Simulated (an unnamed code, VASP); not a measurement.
# Two plane-wave programs on W31Se64

```
W Se
1.0
    12.99971    0.00000    0.00000
    -6.49985   11.25808    0.00000
     0.00000    0.00000   12.82612
W Se
31 64
Direct
  0.16656 0.08385 0.75043
  0.08349 0.16695 0.25044
  0.16709 0.33360 0.75024
  0.08472 0.41748 0.24972
  0.16709 0.58388 0.75021
  0.08437 0.66659 0.25028
  0.16661 0.83345 0.75036
  0.08167 0.91686 0.25104
  0.41699 0.08383 0.75047
  0.33375 0.16895 0.24996
  0.41712 0.33414 0.75027
  0.33549 0.42260 0.24470
  0.41689 0.58367 0.75059
  0.33231 0.66849 0.25138
  0.41692 0.83351 0.75036
  0.33295 0.91764 0.25039
  0.66654 0.08332 0.75060
  0.58388 0.16608 0.25065
  0.66662 0.33361 0.75050
  0.58848 0.41741 0.25163
  0.66704 0.58336 0.75046
  0.66671 0.83345 0.75033
  0.58204 0.91797 0.24867
  0.91679 0.08331 0.75062
  0.83293 0.16566 0.25099
  0.91678 0.33361 0.75040
  0.83448 0.41596 0.25055
  0.91680 0.58380 0.75043
  0.83352 0.66240 0.25016
  0.91624 0.83327 0.75070
  0.82809 0.91494 0.25598
  0.08342 0.16711 0.88223
  0.16720 0.08469 0.38203
  0.08330 0.16697 0.61864
  0.16597 0.08341 0.11894
  0.08381 0.41705 0.88170
  0.17095 0.33699 0.38048
  0.08372 0.41705 0.61887
  0.16542 0.33262 0.11761
  0.08352 0.66693 0.88197
  0.16676 0.58311 0.38233
  0.08344 0.66695 0.61866
  0.16800 0.58356 0.11741
  0.08309 0.91686 0.88195
  0.16577 0.83349 0.38182
  0.08291 0.91681 0.61910
  0.16540 0.83379 0.11924
  0.33358 0.16743 0.88182
  0.41673 0.08507 0.38169
  0.33357 0.16738 0.61894
  0.41706 0.08495 0.11906
  0.33359 0.41708 0.88230
  0.41912 0.33927 0.37884
  0.33391 0.41774 0.61832
  0.42011 0.33665 0.11892
  0.33364 0.66701 0.88201
  0.43573 0.60025 0.36858
  0.33379 0.66685 0.61832
  0.41728 0.58319 0.11330
  0.33345 0.91686 0.88182
  0.41651 0.83447 0.38191
  0.33356 0.91701 0.61897
  0.41577 0.83410 0.11844
  0.58346 0.16694 0.88221
  0.66678 0.08193 0.38322
  0.58349 0.16692 0.61888
  0.66736 0.08401 0.11830
  0.58362 0.41716 0.88242
  0.66834 0.33145 0.38271
  0.58369 0.41702 0.61843
  0.66841 0.33278 0.11828
  0.58381 0.66690 0.88201
  0.66739 0.57977 0.38287
  0.58340 0.66651 0.61895
  0.66962 0.58445 0.12059
  0.58351 0.91662 0.88244
  0.66645 0.83084 0.38578
  0.58353 0.91675 0.61876
  0.65039 0.81551 0.13089
  0.83334 0.16669 0.88198
  0.91774 0.08493 0.38313
  0.83337 0.16657 0.61911
  0.91356 0.07956 0.12022
  0.83349 0.41705 0.88192
  0.91820 0.33324 0.38215
  0.83335 0.41696 0.61898
  0.91708 0.33232 0.11870
  0.83332 0.66668 0.88255
  0.91805 0.58199 0.38294
  0.83328 0.66682 0.61855
  0.91870 0.58222 0.11850
  0.83265 0.91652 0.88257
  0.91421 0.83079 0.38232
  0.83327 0.91677 0.61858
  0.91143 0.83126 0.12223
```

Alike in both runs: functional PBE; k mesh 1 × 1 × 1; no spin polarisation.

The unnamed code relaxed the structure, and its values are those at the end. VASP's run is a single point on that final structure, the one shown.

```csv
,VASP,unnamed code
version,VASP 6.6.1,unnamed code
potentials or method,"VASP PAW PBE potentials, release 64 (W_sv, Se)",plane-wave PAW DFT
plane-wave cutoff (eV),400,420
occupations,"gaussian, width 0.01 eV",fixed
valence electrons in the cell,818,1458
```

The unnamed code gave:

- gap on the k mesh at the Fermi level (eV): 0.30
- rms of the force components (eV/Å): 0.005

Q: Estimate VASP's values.

A: gap on the k mesh at the Fermi level (eV): 0.30; rms of the force components (eV/Å): 0.024.

VASP's potentials hold 818 valence electrons a cell and the unnamed code's 1458, so a difference there can come from the potentials and not from the codes.

Spin-orbit coupling is off throughout.

How long it took:

- unnamed code: 43 s of wall time on 1 NVIDIA H100 GPU, with 4 threads of an AMD EPYC 7R13 (Zen 3).

Each run was timed once on a shared host, so it is rough. The unnamed code's time covers its whole relaxation, of 16 steps. The unnamed code was a development build.
